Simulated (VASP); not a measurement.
**SiC: single point with LDA**

The system is SiC.

```
Si C
1.0
     3.05847    0.00000    0.00000
    -1.52923    2.64871    0.00000
     0.00000    0.00000   10.01202
Si C
4 4
Direct
  0.64600 0.29199 0.93784
  0.35400 0.70801 0.43784
  0.00903 0.01806 0.68790
  0.99097 0.98194 0.18790
  0.67293 0.34587 0.74981
  0.32707 0.65413 0.24981
  0.02045 0.04091 0.50045
  0.97955 0.95909 0.00045
```

This cell differs from its parent crystal: atoms displaced along a vibrational mode.

| Item | Value |
| --- | --- |
| Program | VASP 6.6.1 |
| Task | single point |
| Functional | LDA |
| Potentials or basis | VASP PAW LDA potentials, release 64 (Si, C) |
| Cutoff | 600 eV |
| k mesh | 12 × 12 × 4 |
| Occupations | gaussian, width 0.05 eV |
| Spin | no spin polarisation |
| Dipole correction | no |
| Further INCAR settings | ALGO = Normal; EDIFF = 1e-06; NBANDS = 26 |

```
Pressure               : 0.1 GPa
Largest force          : 0.402 eV/Å
Band gap on the k mesh : 2.09 eV (least direct gap 3.26 eV)
```

Forces in eV/Å, atoms in the order of the input:
```
Si   0.000  0.401 -0.031
Si   0.000 -0.401 -0.031
Si   0.000 -0.168 -0.012
Si   0.000  0.168 -0.012
C    0.000 -0.077  0.040
C    0.000  0.077  0.040
C    0.000 -0.181  0.003
C    0.000  0.181  0.003
```

Stress tensor (GPa, compression positive):
```
 0.66  0.00  0.00
 0.00 -0.41  0.00
 0.00  0.00  0.17
```

Levels at points of the mesh, in eV from the valence-band top:
| k point | band 13 | band 14 | band 15 | band 16 | band 17 | band 18 | band 19 | band 20 |
| --- | --- | --- | --- | --- | --- | --- | --- | --- |
| (0.00, 0.00, 0.00) | -0.55 | -0.11 | -0.04 | 0.00 | 5.19 | 5.72 | 6.35 | 6.43 |
| (0.50, 0.00, 0.00) | -2.43 | -2.27 | -1.61 | -1.18 | 2.09 | 2.27 | 4.16 | 4.75 |
| (0.00, 0.50, 0.00) | -2.47 | -2.22 | -1.60 | -1.21 | 2.22 | 2.24 | 4.05 | 4.51 |
| (0.00, 0.00, 0.50) | -0.31 | -0.31 | -0.19 | -0.19 | 5.38 | 5.38 | 6.69 | 6.69 |
| (0.50, 0.00, 0.50) | -2.59 | -2.59 | -1.60 | -1.60 | 2.54 | 2.54 | 4.11 | 4.11 |
| (0.00, 0.50, 0.50) | -2.52 | -2.52 | -1.64 | -1.64 | 2.55 | 2.55 | 4.09 | 4.09 |

It took 2.7 min on 1 thread of Oxide Virtual Turin-like Processor (shared host), peak memory 0.31 GiB.

Caveat: the cell differs from its parent crystal (atoms displaced along a vibrational mode). A k mesh can miss the band edges.
